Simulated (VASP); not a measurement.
# ZrNb3 (Pm-3m) in VASP: a series of runs

The runs below take ZrNb3 through single point, relaxation of cell and atoms, with PBE.

All numbers are computed with VASP 6.6.1; they aren't measurements. Logs are shortened: lines on timing, memory, paths and dates and some standing lists are left out, and cuts for length are marked.

## 1. The cell of the first run

The structure is cubic, space group Pm-3m (No. 221). Conventional cell: a = 4.289 Å, b = 4.289 Å, c = 4.289 Å, α = 90.00°, β = 90.00°, γ = 90.00°. Within 4.0 Å of Zr (site symmetry m-3m) lie 12 Nb at 3.03 Å. Within 4.0 Å of Nb (site symmetry 4/mmm) lie 4 Zr at 3.03 Å and 8 Nb at 3.03 Å.

## 2. Single point, PBE

The input, INCAR:

```
  PREC = Accurate
  ENCUT = 520
  EDIFF = 1E-6
  ISMEAR = 0
  SIGMA = 0.1
  LREAL = False
  LASPH = True
  NELM = 80
  ALGO = Fast
  ISIF = 2
  LWAVE = False
  LCHARG = False
  GGA = PE
  NBANDS = 34
```

The input, KPOINTS:

```
Automatic mesh
0
Gamma
  12 12 12
```

The input, POSCAR:

```
ZrNb3
1.0
    4.2891565707      0.0000000000      0.0000000000
    0.0000000000      4.2891565707      0.0000000000
    0.0000000000      0.0000000000      4.2891565707
Zr Nb
1 3
Direct
    0.0000000000      0.0000000000      0.0000000000
    0.0000000000      0.5000000000      0.5000000000
    0.5000000000      0.0000000000      0.5000000000
    0.5000000000      0.5000000000      0.0000000000
```

Potentials or basis: VASP PAW PBE potentials, release 64 (Zr_sv, Nb_sv).

Launch:

```
> cat potpaw_PBE.64/Zr_sv/POTCAR potpaw_PBE.64/Nb_sv/POTCAR > POTCAR
> mpirun -np 1 vasp_std > vasp.out
```

OUTCAR:

```text
PREC = Accurate
   ENCUT = 520
   EDIFF = 1E-6
   ISMEAR = 0
   LREAL = False
   LASPH = True
   NELM = 80
   ISIF = 2
   GGA = PE

 ion  position               nearest neighbor table
   1  0.000  0.000  0.000-   2 3.03   3 3.03   4 3.03   2 3.03   3 3.03   2 3.03   4 3.03   2 3.03
                             3 3.03   4 3.03   3 3.03   4 3.03
   2  0.000  0.500  0.500-   1 3.03   3 3.03   4 3.03   1 3.03   4 3.03   1 3.03   3 3.03   1 3.03
                             3 3.03   4 3.03   4 3.03   3 3.03
   3  0.500  0.000  0.500-   1 3.03   2 3.03   4 3.03   1 3.03   4 3.03   2 3.03   4 3.03   4 3.03
                             1 3.03   2 3.03   1 3.03   2 3.03
   4  0.500  0.500  0.000-   1 3.03   2 3.03   3 3.03   2 3.03   3 3.03   1 3.03   3 3.03   3 3.03
                             1 3.03   2 3.03   2 3.03   1 3.03

  LATTYP: Found a simple cubic cell.
 ALAT       =     4.2891565707

  Lattice vectors:

 A1 = (   4.2891565707,   0.0000000000,   0.0000000000)
 A2 = (   0.0000000000,   4.2891565707,   0.0000000000)
 A3 = (   0.0000000000,   0.0000000000,   4.2891565707)

Analysis of symmetry for initial positions (statically):
=====================================================================
 Subroutine PRICEL returns:
 Original cell was already a primitive cell.

 Routine SETGRP: Setting up the symmetry group for a
 simple cubic supercell.

 Subroutine GETGRP returns: Found 48 space group operations
 (whereof 48 operations were pure point group operations)
 out of a pool of 48 trial point group operations.

The static configuration has the point symmetry O_h .

Analysis of symmetry for dynamics (positions and initial velocities):
=====================================================================
 Subroutine PRICEL returns:
 Original cell was already a primitive cell.

 Routine SETGRP: Setting up the symmetry group for a
 simple cubic supercell.

 Subroutine GETGRP returns: Found 48 space group operations
 (whereof 48 operations were pure point group operations)
 out of a pool of 48 trial point group operations.

The dynamic configuration has the point symmetry O_h .

 Subroutine INISYM returns: Found 48 space group operations
 (whereof 48 operations are pure point group operations),
 and found     1 'primitive' translations

----------------------------------------------------------------------------------------

                                     Primitive cell

  volume of cell :      78.9070

  direct lattice vectors                    reciprocal lattice vectors
[... 93 lines left out ...]
   EDIFFG = 0.1E-04   stopping-criterion for IOM
   NSW    =      0    number of steps for IOM
   IBRION =     -1    ionic relax: 0-MD 1-quasi-New 2-CG
   NFREE  =      0    steps in history (QN), initial steepest desc. (CG)
   ISIF   =      2    stress and relaxation
   ISYM   =      2    0-nonsym 1-usesym 2-fastsym
   POTIM  = 0.5000    time-step for ionic-motion
   TEBEG  =    0.0;   TEEND  =   0.0 temperature during run
   PSTRESS=    0.0 pullay stress
   NELECT =      51.0000    total number of electrons
   NUPDOWN=      -1.0000    fix difference up-down
   EMIN   =  10.00;   EMAX   =-10.00  energy-range for DOS
   EFERMI =   0.00;   METHOD = LEGACY
   ISMEAR =     0;   SIGMA  =   0.10  broadening in eV -4-tet -1-fermi 0-gaus
   EFERMI_NEDOS =   21; number of points for ismear=-14 and -15
   IALGO  =     68    algorithm
   IMIX   =      4    mixing-type and parameters
     AMIX     =   0.40;   BMIX     =  1.00
     AMIX_MAG =   1.60;   BMIX_MAG =  1.00
  volume/ion in A,a.u.               =      19.73       133.12
  Fermi-wavevector in a.u.,A,eV,Ry     =   1.415445  2.674803 27.259061  2.003484
  Thomas-Fermi vector in A             =   2.536883
   LORBIT       =      0    0 simple, 1 ext, 2 COOP (PROOUT), +10 PAW based schemes
   GGA     = PE    functional components
   LHFCALC =     F    Hartree Fock is set to
   AEXX    =    0.0000 exact exchange contribution
   IVDW    =     0    specifies the selected vdW correction
   LEPSILON=     F    determine dielectric tensor
   LRPA    =     F    only Hartree local field effects (RPA)
 non-spin polarized calculation
 RMM-DIIS sequential band-by-band and
 Gauss-broadening in eV      SIGMA  =   0.10
  energy-cutoff  :      520.00
  volume of cell :       78.91
 maximum number of plane-waves:      2176
 NGX is ok and might be reduce to    32

 number of electron      50.9999996 magnetization

 Free energy of the ion-electron system (eV)
  ---------------------------------------------------
  ext. energy  EPLUGINS =         0.00000000
  ---------------------------------------------------
  free energy    TOTEN  =       -38.02003059 eV

  energy without entropy =      -37.99131463  energy(sigma->0) =      -38.00567261

 E-fermi :  10.4538     XC(G=0): -11.9919

 val. band max:       10.4530491960   @ k =   0.3333   0.1667   0.1667
 cond. band min:      10.4732608587   @ k =   0.4167   0.3333   0.3333
 fundamental gap:      0.0202116626
 Fermi energy:        10.4537589665

 k-point     1 :       0.0000    0.0000    0.0000
  band No.  band energies     occupation
      1     -44.3023      2.00000
      2     -44.1429      2.00000
      3     -44.1429      2.00000
      4     -37.8663      2.00000
      5     -20.6479      2.00000
      6     -20.6479      2.00000
[... 877 lines left out ...]
     33      13.1186      0.00000
     34      13.2143      0.00000

 [... further k-points ...]

------------------------ aborting loop because EDIFF is reached ----------------------------------------

  FORCE on cell =-STRESS in cart. coord.  units (eV):
  Direction    XX          YY          ZZ          XY          YZ          ZX
  --------------------------------------------------------------------------------------
  -------------------------------------------------------------------------------------
  Total       -0.1291088     -0.1291088     -0.1291088     -0.0000000     -0.0000000      0.0000000
  in kB       -2.6215052     -2.6215052     -2.6215052     -0.0000000     -0.0000000      0.0000000
  external PRESSURE =      -2.6215052 kB  Pullay stress =       0.0000000 kB

 VOLUME and BASIS-vectors are now :
 -----------------------------------------------------------------------------
  energy-cutoff  :      520.00
  volume of cell :       78.91
      direct lattice vectors                 reciprocal lattice vectors
     4.289156571  0.000000000  0.000000000     0.233146070  0.000000000  0.000000000
     0.000000000  4.289156571  0.000000000     0.000000000  0.233146070  0.000000000
     0.000000000  0.000000000  4.289156571     0.000000000  0.000000000  0.233146070

 POSITION                                       TOTAL-FORCE (eV/Angst)
 -----------------------------------------------------------------------------------
      0.00000      0.00000      0.00000         0.000000      0.000000      0.000000
      0.00000      2.14458      2.14458         0.000000      0.000000      0.000000
      2.14458      0.00000      2.14458         0.000000      0.000000      0.000000
      2.14458      2.14458      0.00000         0.000000      0.000000      0.000000
 -----------------------------------------------------------------------------------
    total drift:                                0.000000     -0.000000     -0.000000

  FREE ENERGIE OF THE ION-ELECTRON SYSTEM (eV)
  ---------------------------------------------------
  free  energy   TOTEN  =       -38.0200305928 eV

  energy  without entropy=      -37.9913146342  energy(sigma->0) =      -38.00567261
```

It took 10 min on 1 thread of Intel Xeon 8259CL, shared host; peak memory 0.32 GiB.

Results:

```
Free energy            : -38.0200 eV
Pressure               : -0.3 GPa
Band gap on the k mesh : zero (an odd number of electrons rules out a gap without spin polarisation)
```

[end of part 1 of 2]

The gap in the log of VASP goes by the Fermi energy; the results here count the filled bands.